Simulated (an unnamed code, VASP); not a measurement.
PtSe2: VASP beside the unnamed code

File POSCAR:

```
PtSe2
1.0
    3.5795043518      0.0000000000      0.0000000000
   -1.7897521759      3.0999417017      0.0000000000
    0.0000000000      0.0000000000      5.8164888350
Pt Se
1 2
Direct
    0.0000000000      0.0000000000      0.0000000000
    0.3333333333      0.6666666667      0.2379399984
    0.6666666667      0.3333333333      0.7620600016
```

Contents of INCAR.step1:

```
ALGO = Normal ; EDIFF = 1E-5
ENCUT = 520 ; GGA = PE
ISIF = 2 ; ISMEAR = 0
KPAR = 4 ; LASPH = True
LREAL = False ; LWAVE = True
NBANDS = 18 ; NELM = 100
PREC = Accurate ; SIGMA = 0.01
```

Contents of INCAR.step2:

```
ALGO = Normal ; EDIFF = 1E-6
ENCUT = 520 ; GGA = PE
HFSCREEN = 0.2079 ; ISIF = 2
ISMEAR = 0 ; ISTART = 1
KPAR = 4 ; LASPH = True
LCHARG = True ; LHFCALC = True
LREAL = False ; LVHAR = True
LWAVE = False ; NBANDS = 18
NELM = 100 ; PREC = Accurate
PRECFOCK = Normal ; SIGMA = 0.01
```

Contents of KPOINTS:

```
k-points
0
Gamma
  6 6 4
```

Input for the unnamed code:

```yaml
crystal:
  lattice:
    - [3.5795043518, 0.0, 0.0]
    - [-1.7897521759, 3.0999417017, 0.0]
    - [0.0, 0.0, 5.816488835]
  atoms:
    - { symbol: Pt, position: [0.0, 0.0, 0.0] }
    - { symbol: Se, position: [0.3333333333, 0.6666666667, 0.2379399984] }
    - { symbol: Se, position: [0.6666666667, 0.3333333333, 0.7620600016] }
kpoints:
  mp_grid: { grid: [6, 6, 4] }
  band_path:
    path:
      - [0.0, 0.0, 0.0]
      - [0.5, 0.0, 0.0]
      - [0.3333333333, 0.3333333333, 0.0]
      - [0.0, 0.0, 0.5]
      - [0.5, 0.0, 0.5]
      - [0.3333333333, 0.3333333333, 0.5]
      - [0.0, 0.25, 0.3333333333]
      - [0.0, 0.132812, 0.130208]
      - [0.0, 0.264323, 0.326823]
    npoints: 1
hamiltonian:
  xc: hse06
scf:
  occupations: { method: fixed }
  n_extra_bands: 4
output:
  forces: true
  stress: true
  eigenvalues: true
  write_density: true
  write_potential: true
  elf: true
  volumetric_format: npy
```

Change from the starting cell: epitaxial_xy strain -4.0%.

Alike in both runs: task single point; functional HSE06; k mesh 6 × 6 × 4; no spin polarisation.

|  | VASP | unnamed code |
| --- | --- | --- |
| version | VASP 6.6.1 | unnamed code |
| potentials or method | VASP PAW PBE potentials, release 64 (Pt, Se) | plane waves, PAW |
| plane-wave cutoff (eV) | 520 | 420 |
| occupations | gaussian, width 0.01 eV | fixed |
| valence electrons in the cell | 22 | 50 |

The unnamed code gave:

* gap on the k mesh at the Fermi level (eV): 1.21
* pressure (GPa): 4.0
* traceless stress, the component that is largest in VASP (GPa): -4.38
* rms of the force components (eV/Å): 0.160

Question: Which values does VASP return?

Answer: gap on the k mesh at the Fermi level (eV): 1.20; pressure (GPa): 3.8; traceless stress, the component that is largest in VASP (GPa): -4.31; rms of the force components (eV/Å): 0.166.

Atom by atom the forces differ by 0.006 eV/Å (rms over components). VASP's potentials hold 22 valence electrons a cell and the unnamed code's 50, so a difference there can come from the potentials and not from the codes. The unnamed code's warnings: stress exchange threshold loose, stress scf threshold loose.

Neither program's run includes spin-orbit coupling.

Cost of the runs:

|  | VASP | unnamed code |
| --- | --- | --- |
| wall time | not given | 96 s |
| run on | 4 cores (one MPI rank each) | 2 threads |
| processor | virtual AMD Turin | Arm Neoverse V2 |
| launch command | `mpirun -np 4 vasp_std > vasp.out` | `dft run input.yaml --threads 2 --pin off --max-ram 2211MiB --backend cpu --events-out ev --progress --plain --runs-dir out` |

Each run was timed once on a host shared with other jobs, which can slow it. A time includes anything else that the run computed. The unnamed code was a development build.
